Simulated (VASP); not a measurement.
Crystal: In2SiS.

```xyz
4
Lattice="5.1654 0.0000 0.0000 0.0000 5.1654 0.0000 0.0000 0.0000 3.7901" Properties=species:S:1:pos:R:3 pbc="T T T"
In    0.0000    2.5827    0.0000
In    2.5827    0.0000    0.0000
Si    0.0000    0.0000    1.8951
S     2.5827    2.5827    0.0000
```

The cell was generated, and may not be a known phase.

```yaml
Program: VASP 6.6.1
Task: relaxation of cell and atoms
Functional: PBE
Potentials_or_basis: VASP PAW PBE potentials, release 64 (In_d, Si, S)
Cutoff: 500 eV
k_mesh: 3 × 3 × 4
Occupations: gaussian, width 0.15 eV
Spin: no spin polarisation
```

At the start: pressure -2.3 GPa; volume 25.28 Å³/atom.

**Question.** Where does the relaxation end?

**Answer.** Over 8 steps the energy falls by 88.5 meV/atom and the volume is 22.52 Å³/atom (-10.9 %); space group P4/mmm (No. 123, to 0.1 Å) before and after.

Step by step:
```
step  energy change (eV)  largest force (eV/Å)  pressure (GPa)  volume (Å³)
   1              0.0000                0.0000           -2.27       101.12
   2             -0.2268                0.0000           -1.55        95.85
   3             -0.2861                0.0000           -0.68        92.82
   4             -0.3261                0.0000            2.54        86.68
   5             -0.3293                0.0000            1.34        88.90
   6             -0.3318                0.0000            1.89        87.94
   7             -0.3487                0.0000           -0.81        91.14
   8             -0.3540                0.0000            0.01        90.08
```

Final structure:
```
In Si S
1.0
     5.29407    0.00000    0.00000
     0.00000    5.29407    0.00000
     0.00000    0.00000    3.21420
In Si S
2 1 1
Direct
  0.00000 0.50000 0.00000
  0.50000 0.00000 0.00000
  0.00000 0.00000 0.50000
  0.50000 0.50000 0.00000
```

Caveat: the k points lie up to 0.49 Å⁻¹ apart in the final cell, too coarse for converged energies and pressures of a metal; a cell axis changed by over 15 % at a fixed basis, so the end point is rough.

The PBE cell relaxation behind this (4 atoms in its input) needed 2.5 min of wall time on one MPI rank of Intel Xeon 8481C. Launch command: `mpirun -np 1 vasp_std > vasp.out`. The host was shared, so the time is rough.
